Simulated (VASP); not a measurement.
A run of VASP 6.6.1 is set up as follows.

File INCAR:

```
SYSTEM = LiPr3N2
PREC = Accurate
ENCUT = 750
EDIFF = 1E-6
ISMEAR = 0
SIGMA = 0.2
LREAL = .FALSE.
LASPH = .TRUE.
NELM = 200
ALGO = Normal
ISIF = 2
LWAVE = .FALSE.
LCHARG = .TRUE.
GGA = PE
LELF = .TRUE.
LVHAR = .TRUE.
NBANDS = 32
GGA_COMPAT = .FALSE.
LMAXMIX = 6
```

KPOINTS

```
Automatic mesh
0
G
  3 3 3
  0 0 0
```

Contents of POSCAR:

```
LiPr3N2
1.0
    5.1499353790      0.0000000000      0.0000000000
    0.0000000000      5.1499353790      0.0000000000
    0.0000000000      0.0000000000      4.9206658300
Li Pr N
1 3 2
Direct
    0.5000000000      0.5000000000      0.3022160337
    0.5000000000      0.0000000000      0.8022406913
    0.0000000000      0.5000000000      0.8022406913
    0.0000000000      0.0000000000      1.3022262112
    0.5000000000      0.0000000000      0.3023298413
    0.0000000000      0.5000000000      0.3023298413
```

Potentials or basis: VASP PAW PBE potentials, release 64 (Li_sv, Pr_3, N), 4f in core.

Run with:

```bash
$ cat potpaw_PBE.64/Li_sv/POTCAR potpaw_PBE.64/Pr_3/POTCAR potpaw_PBE.64/N/POTCAR > POTCAR
$ mpirun -np 1 vasp_std > vasp.out
```

Q: Estimate the pressure.

A: 0.0 GPa.

Q: Estimate the band gap on the k mesh.

A: Zero (bands 23 and 24 overlap by 0.48 eV).

Caveat: the k points lie up to 0.43 Å⁻¹ apart; spin-orbit coupling is left out, which moves the levels of the heavy elements; the 4f electrons are frozen in the core, so they carry no moment and show no levels; the run has no spin polarisation. With open d or f shells a metallic result of PBE can be an artefact of self-interaction; +U or a hybrid may open a gap.

Cost: the PBE single point behind this (6 atoms in its input) needed 35 s (wall time) on one MPI rank of Intel Xeon 6975P-C (Granite Rapids). The host was shared, so the time is rough.
